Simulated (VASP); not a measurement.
A run of VASP 6.6.1 is set up as follows.

The input INCAR:

```
SYSTEM = TlV
ALGO     = Fast           ! electronic algorithm
EDIFF    = 1E-6           ! SCF threshold, eV
EDIFFG   = -0.01          ! ionic threshold
ENCUT    = 600            ! plane-wave cutoff, eV
GGA      = PE             ! functional
IBRION   = 2              ! ionic algorithm
ISIF     = 3              ! what is computed and relaxed
ISMEAR   = 0              ! smearing method
LASPH    = .TRUE.         ! aspherical terms in the spheres
LCHARG   = .FALSE.        ! write CHGCAR
LREAL    = .FALSE.        ! projectors in reciprocal space
LWAVE    = .FALSE.        ! write WAVECAR
NELM     = 80             ! most SCF steps
NSW      = 100            ! ionic steps
PREC     = Accurate       ! precision mode
SIGMA    = 0.1            ! smearing width, eV
```

Contents of KPOINTS:

```
k-points
0
G
  18 18 14
  0 0 0
```

Contents of POSCAR:

```
TlV
1.0
    2.9612534615      0.0000000000      0.0000000000
    0.0000000000      2.9612534615      0.0000000000
    0.0000000000      0.0000000000      4.2163138831
V Tl
1 1
Direct
    0.0000000000      0.0000000000      0.0000000000
    0.5000000000      0.5000000000      0.5000000000
```

Potentials or basis: VASP PAW PBE potentials, release 64 (V_sv, Tl_d).

The run is started by

```console
$ cat potpaw_PBE.64/V_sv/POTCAR potpaw_PBE.64/Tl_d/POTCAR > POTCAR
$ mpirun -np 1 vasp_std > vasp.out
```

Question: Estimate the relaxed cell.

Answer: a = 2.964 Å, b = 2.964 Å, c = 4.221 Å, α = 90.00°, β = 90.00°, γ = 90.00°.

Question: Predict the band gap on the k mesh.

Answer: Zero (bands 13 and 14 overlap by 0.60 eV).

Question: Predict the space group after relaxing (to 0.1 Å).

Answer: P4/mmm (No. 123).

Final structure:
```yaml
crystal:
  lattice:
    - [2.96378, 0.00000, 0.00000]
    - [0.00000, 2.96378, 0.00000]
    - [0.00000, 0.00000, 4.22145]
  atoms:
    - { symbol: V, position: [0.00000, 0.00000, 0.00000] }
    - { symbol: Tl, position: [0.50000, 0.50000, 0.50000] }
```

Caveat: spin-orbit coupling is left out, which moves the levels of the heavy elements.

Run time: the PBE cell relaxation behind this (2 atoms in its input) took 8 min of wall time on one MPI rank of Intel Xeon 8259CL. The host was shared with other jobs.
